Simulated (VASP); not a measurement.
# LuScN2 (P4/mmm) in VASP: a series of runs, part 2 of 2

VASP 6.6.1.

## 3. Single point, PBE

Contents of INCAR:

```
SYSTEM = LuScN2
ALGO = Normal
EDIFF = 1E-6
ENCUT = 600
GGA = PE
GGA_COMPAT = .False.
ISIF = 2
ISMEAR = 0
LASPH = .True.
LCHARG = .False.
LREAL = .False.
LWAVE = .False.
NBANDS = 31
NELM = 120
PREC = Accurate
SIGMA = 0.1
```

Contents of KPOINTS:

```
k-points
0
Gamma
  12 12 16
  0 0 0
```

Contents of POSCAR:

```
LuScN2
1.0
    4.0503767327      0.0000000000      0.0000000000
    0.0000000000      4.0503767327      0.0000000000
    0.0000000000      0.0000000000      2.8674376122
Lu Sc N
1 1 2
Direct
    0.5000000000      0.5000000000      0.0000000000
    0.0000000000      0.0000000000      0.0000000000
    0.0000000000      0.5000000000      0.5000000000
    0.5000000000      0.0000000000      0.5000000000
```

Potentials or basis: VASP PAW PBE potentials, release 64 (Lu, Sc_sv, N).

On the command line:

```bash
$ cat potpaw_PBE.64/Lu/POTCAR potpaw_PBE.64/Sc_sv/POTCAR potpaw_PBE.64/N/POTCAR > POTCAR
$ mpirun -np 1 vasp_std > vasp.out
```

OUTCAR:

```text
SYSTEM = LuScN2
   EDIFF = 1E-6
   ENCUT = 600
   GGA = PE
   ISIF = 2
   ISMEAR = 0
   LASPH = .True.
   LREAL = .False.
   NELM = 120
   PREC = Accurate

 ion  position               nearest neighbor table
   1  0.500  0.500  0.000-   3 2.48   4 2.48   3 2.48   4 2.48   4 2.48   4 2.48   3 2.48   3 2.48
                             2 2.86   2 2.86   2 2.86   2 2.86
   2  0.000  0.000  0.000-   3 2.48   4 2.48   3 2.48   4 2.48   3 2.48   3 2.48   4 2.48   4 2.48
                             1 2.86   1 2.86   1 2.86   1 2.86
   3  0.000  0.500  0.500-   1 2.48   2 2.48   1 2.48   2 2.48   2 2.48   2 2.48   1 2.48   1 2.48

   4  0.500  0.000  0.500-   1 2.48   2 2.48   1 2.48   2 2.48   1 2.48   1 2.48   2 2.48   2 2.48

  LATTYP: Found a simple tetragonal cell.
 ALAT       =     4.0503767327
 C/A-ratio  =     0.7079434338

  Lattice vectors:

 A1 = (   4.0503767327,   0.0000000000,   0.0000000000)
 A2 = (   0.0000000000,   4.0503767327,   0.0000000000)
 A3 = (   0.0000000000,   0.0000000000,   2.8674376122)

Analysis of symmetry for initial positions (statically):
=====================================================================
 Subroutine PRICEL returns:
 Original cell was already a primitive cell.

 Routine SETGRP: Setting up the symmetry group for a
 simple tetragonal supercell.

 Subroutine GETGRP returns: Found 16 space group operations
 (whereof 16 operations were pure point group operations)
 out of a pool of 16 trial point group operations.

The static configuration has the point symmetry D_4h.

Analysis of symmetry for dynamics (positions and initial velocities):
=====================================================================
 Subroutine PRICEL returns:
 Original cell was already a primitive cell.

 Routine SETGRP: Setting up the symmetry group for a
 simple tetragonal supercell.

 Subroutine GETGRP returns: Found 16 space group operations
 (whereof 16 operations were pure point group operations)
 out of a pool of 16 trial point group operations.

The dynamic configuration has the point symmetry D_4h.

 Subroutine INISYM returns: Found 16 space group operations
 (whereof 16 operations are pure point group operations),
 and found     1 'primitive' translations

----------------------------------------------------------------------------------------

                                     Primitive cell

  volume of cell :      47.0419

  direct lattice vectors                    reciprocal lattice vectors
     4.050376733  0.000000000  0.000000000     0.246890614  0.000000000  0.000000000
     0.000000000  4.050376733  0.000000000     0.000000000  0.246890614  0.000000000
     0.000000000  0.000000000  2.867437612     0.000000000  0.000000000  0.348743420

  length of vectors
     4.050376733  4.050376733  2.867437612     0.246890614  0.246890614  0.348743420

  position of ions in fractional coordinates (direct lattice)
     0.500000000  0.500000000  0.000000000
     0.000000000  0.000000000  0.000000000
     0.000000000  0.500000000  0.500000000
     0.500000000  0.000000000  0.500000000

  ion indices of the primitive-cell ions
   primitive index   ion index
                 1           1
                 2           2
                 3           3
                 4           4

[... 25 lines left out ...]

 Following reciprocal coordinates:
            Coordinates               Weight
  0.000000  0.000000  0.000000      1.000000
  0.083333  0.000000  0.000000      4.000000
  0.166667  0.000000  0.000000      4.000000
  0.250000  0.000000  0.000000      4.000000
  0.333333  0.000000  0.000000      4.000000
  0.416667  0.000000  0.000000      4.000000
[... 16 lines left out ...]
  0.333333  0.333333  0.000000      4.000000
  0.416667  0.333333  0.000000      8.000000
 [... further k-points ...]
   k-points           NKPTS =    252   k-points in BZ     NKDIM =    252   number of bands    NBANDS=     31
   number of dos      NEDOS =    301   number of ions     NIONS =      4
   total plane-waves  NPLWV =  24576
   dimension x,y,z NGX =    32 NGY =   32 NGZ =   24
   dimension x,y,z NGXF=    64 NGYF=   64 NGZF=   48
   ions per type =               1   1   2
   NGX,Y,Z   is equivalent  to a cutoff of  13.13, 13.13, 13.91 a.u.
   NGXF,Y,Z  is equivalent  to a cutoff of  26.27, 26.27, 27.83 a.u.
 SYSTEM =  LuScN2
   PREC   = accura    normal or accurate (medium, high low for compatibility)
   ISTART =      0    job   : 0-new  1-cont  2-samecut
   ICHARG =      2    charge: 1-file 2-atom 10-const
   ISPIN  =      1    spin polarized calculation?
   LNONCOLLINEAR =      F non collinear calculations
   LSORBIT =      F    spin-orbit coupling
   LASPH  =      T    aspherical Exc in radial PAW
   ENCUT  =  600.0 eV  44.10 Ry    6.64 a.u.   8.09  8.09  5.73*2*pi/ulx,y,z
   NELM   =    120;   NELMIN=  2; NELMDL= -5     # of ELM steps
   EDIFF  = 0.1E-05   stopping-criterion for ELM
   LREAL  =      F    real-space projection
   EDIFFG = 0.1E-04   stopping-criterion for IOM
   NSW    =      0    number of steps for IOM
   IBRION =     -1    ionic relax: 0-MD 1-quasi-New 2-CG
   NFREE  =      0    steps in history (QN), initial steepest desc. (CG)
   ISIF   =      2    stress and relaxation
   ISYM   =      2    0-nonsym 1-usesym 2-fastsym
   POTIM  = 0.5000    time-step for ionic-motion
   TEBEG  =    0.0;   TEEND  =   0.0 temperature during run
   PSTRESS=    0.0 pullay stress
   NELECT =      46.0000    total number of electrons
   NUPDOWN=      -1.0000    fix difference up-down
   EMIN   =  10.00;   EMAX   =-10.00  energy-range for DOS
   EFERMI =   0.00;   METHOD = LEGACY
   ISMEAR =     0;   SIGMA  =   0.10  broadening in eV -4-tet -1-fermi 0-gaus
   EFERMI_NEDOS =   21; number of points for ismear=-14 and -15
   IALGO  =     38    algorithm
   IMIX   =      4    mixing-type and parameters
     AMIX     =   0.40;   BMIX     =  1.00
     AMIX_MAG =   1.60;   BMIX_MAG =  1.00
  volume/ion in A,a.u.               =      11.76        79.36
  Fermi-wavevector in a.u.,A,eV,Ry     =   1.624922  3.070657 35.924433  2.640371
  Thomas-Fermi vector in A             =   2.718130
   LORBIT       =      0    0 simple, 1 ext, 2 COOP (PROOUT), +10 PAW based schemes
   GGA     = PE    functional components
   LHFCALC =     F    Hartree Fock is set to
   AEXX    =    0.0000 exact exchange contribution
   IVDW    =     0    specifies the selected vdW correction
   LEPSILON=     F    determine dielectric tensor
   LRPA    =     F    only Hartree local field effects (RPA)
 non-spin polarized calculation
 Gauss-broadening in eV      SIGMA  =   0.10
  energy-cutoff  :      600.00
  volume of cell :       47.04
 maximum number of plane-waves:      1608
   NGX = 17   NGY = 17   NGZ = 11

 number of electron      46.0000014 magnetization

 Free energy of the ion-electron system (eV)
  ---------------------------------------------------
  ext. energy  EPLUGINS =         0.00000000
  ---------------------------------------------------
  free energy    TOTEN  =       -30.59039860 eV

  energy without entropy =      -30.58641644  energy(sigma->0) =      -30.58840752

 E-fermi :   5.5857     XC(G=0): -12.6407

 val. band max:        5.5856548631   @ k =   0.4167   0.4167   0.3750
 cond. band min:       5.5857458014   @ k =   0.0833   0.0833   0.1250
 fundamental gap:      0.0000909383
 Fermi energy:         5.5856805836

 k-point     1 :       0.0000    0.0000    0.0000
  band No.  band energies     occupation
      1     -50.0161      2.00000
      2     -44.1018      2.00000
      3     -22.8571      2.00000
      4     -22.8571      2.00000
      5     -22.3714      2.00000
      6     -20.7190      2.00000
[... 805 lines left out ...]
     30      11.7603      0.00000
     31      13.3439      0.00000

 [... further k-points ...]

------------------------ aborting loop because EDIFF is reached ----------------------------------------

  FORCE on cell =-STRESS in cart. coord.  units (eV):
  Direction    XX          YY          ZZ          XY          YZ          ZX
  --------------------------------------------------------------------------------------
  -------------------------------------------------------------------------------------
  Total        0.2534926      0.2534926      0.2645045      0.0000000      0.0000000      0.0000000
  in kB        8.6335833      8.6335833      9.0086310      0.0000000      0.0000000      0.0000000
  external PRESSURE =       8.7585992 kB  Pullay stress =       0.0000000 kB

 VOLUME and BASIS-vectors are now :
 -----------------------------------------------------------------------------
  energy-cutoff  :      600.00
  volume of cell :       47.04
      direct lattice vectors                 reciprocal lattice vectors
     4.050376733  0.000000000  0.000000000     0.246890614  0.000000000  0.000000000
     0.000000000  4.050376733  0.000000000     0.000000000  0.246890614  0.000000000
     0.000000000  0.000000000  2.867437612     0.000000000  0.000000000  0.348743420

 POSITION                                       TOTAL-FORCE (eV/Angst)
 -----------------------------------------------------------------------------------
      2.02519      2.02519      0.00000         0.000000      0.000000      0.000000
      0.00000      0.00000      0.00000         0.000000      0.000000      0.000000
      0.00000      2.02519      1.43372         0.000000      0.000000      0.000000
      2.02519      0.00000      1.43372         0.000000      0.000000      0.000000
 -----------------------------------------------------------------------------------
    total drift:                                0.000000     -0.000000     -0.000000

  FREE ENERGIE OF THE ION-ELECTRON SYSTEM (eV)
  ---------------------------------------------------
  free  energy   TOTEN  =       -30.5903986045 eV

  energy  without entropy=      -30.5864164388  energy(sigma->0) =      -30.58840752
```

OSZICAR:

```text
N       E                     dE             d eps       ncg     rms          rms(c)
DAV:   1     0.378175928387E+03    0.37818E+03   -0.20425E+04 22072   0.462E+03
DAV:   2     0.184386195721E+02   -0.35974E+03   -0.34012E+03 17505   0.705E+02
DAV:   3    -0.343416103892E+02   -0.52780E+02   -0.50498E+02 22794   0.181E+02
DAV:   4    -0.385071209825E+02   -0.41655E+01   -0.41284E+01 26792   0.440E+01
DAV:   5    -0.386786403198E+02   -0.17152E+00   -0.17113E+00 21698   0.783E+00    0.169E+01
DAV:   6    -0.307000891927E+02    0.79786E+01   -0.29912E+01 26286   0.107E+02    0.747E+00
DAV:   7    -0.307866335428E+02   -0.86544E-01   -0.65544E+00 26230   0.243E+01    0.493E+00
DAV:   8    -0.306610401934E+02    0.12559E+00   -0.41205E-01 25988   0.723E+00    0.308E+00
DAV:   9    -0.306009047064E+02    0.60135E-01   -0.22710E-01 24377   0.525E+00    0.738E-01
DAV:  10    -0.305932248134E+02    0.76799E-02   -0.67078E-02 23572   0.465E+00    0.435E-01
DAV:  11    -0.305906684462E+02    0.25564E-02   -0.84846E-03 25571   0.711E-01    0.213E-01
DAV:  12    -0.305910936585E+02   -0.42521E-03   -0.69555E-04 24092   0.852E-01    0.187E-01
DAV:  13    -0.305904190775E+02    0.67458E-03   -0.22027E-03 23528   0.522E-01    0.369E-02
DAV:  14    -0.305904044228E+02    0.14655E-04   -0.12813E-04 22606   0.950E-02    0.199E-02
DAV:  15    -0.305903989467E+02    0.54761E-05   -0.20536E-05 24336   0.335E-02    0.539E-03
DAV:  16    -0.305903986045E+02    0.34221E-06   -0.91536E-07 11817   0.169E-02
   1 F= -.30590399E+02 E0= -.30588408E+02  d E =-.398217E-02
```

stdout:

```text
POSCAR found type information on POSCAR LuScN
 POSCAR found :  3 types and       4 ions
 scaLAPACK will be used
 LDA part: xc-table for (Slater+PW92), standard interpolation
 POSCAR, INCAR and KPOINTS ok, starting setup
 FFT: planning ... GRIDC
 FFT: planning ... GRID_SOFT
 FFT: planning ... GRID
 WAVECAR not read
 entering main loop
```

Wall time 5.5 min (1 thread of Intel Xeon 6975P-C, shared host); peak memory 0.55 GiB.

What came out:

```
Free energy            : -30.5904 eV
Pressure               : 0.9 GPa
Band gap on the k mesh : zero (band 23 reaches 6.03 eV, above the bottom of band 24 at 5.15 eV)
```

Levels at points of the mesh, in eV from the Fermi level:
```
           k point  band 21  band 22  band 23  band 24  band 25  band 26
(0.00, 0.00, 0.00)    -0.69    -0.08    -0.05    -0.05     0.32     0.54
(0.50, 0.00, 0.00)    -2.04    -0.70    -0.61     0.72     1.47     2.71
(0.50, 0.50, 0.00)    -1.41    -1.40    -1.38     0.18     0.43     4.61
(0.00, 0.00, 0.50)    -4.13    -1.39    -1.39     0.27     4.53     4.79
(0.50, 0.00, 0.50)    -3.21    -1.65    -1.19     1.97     2.61     2.76
(0.50, 0.50, 0.50)    -2.61     0.07     0.44     0.54     0.56     2.38
```

Caveat: spin-orbit coupling is left out, which moves the levels of the heavy elements.
